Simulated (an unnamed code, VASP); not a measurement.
**Nb: VASP beside the unnamed code**

```
CELL_PARAMETERS angstrom
-1.62311 1.62311 1.62311
1.62311 -1.62311 1.62311
1.62311 1.62311 -1.62311
ATOMIC_POSITIONS crystal
Nb 0.00000 0.00000 0.00000
```

Alike in both runs: task single point; functional LDA; k mesh 14 × 14 × 14; occupations methfessel-paxton of order 1, width 0.03 eV; no spin polarisation.

|  | VASP | unnamed code |
| --- | --- | --- |
| version | VASP 6.6.1 | unnamed code |
| potentials or method | VASP PAW LDA potentials, release 64 (Nb_sv), cutoff 520 eV | plane waves (420 eV) with PAW, scalar-relativistic |
| valence electrons in the cell | 13 | 13 |

|  | VASP | unnamed code | unnamed code less VASP |
| --- | --- | --- | --- |
| pressure (GPa) | -0.1 | 0.1 | +0.13 |

LDA's correlation is that of Perdew and Zunger in VASP and of Perdew and Wang (1992) in the unnamed code.

Run times:

- unnamed code: 0.54 s of wall time on 2 threads of an Arm Neoverse V2, started by `dft run input.yaml --threads 2 --pin off --max-ram 5120MiB --backend cpu --events-out ev --progress --plain --runs-dir out`.

Each run was timed once on a shared host, so it is rough. A time includes anything else that the run computed. The unnamed code was a development build.
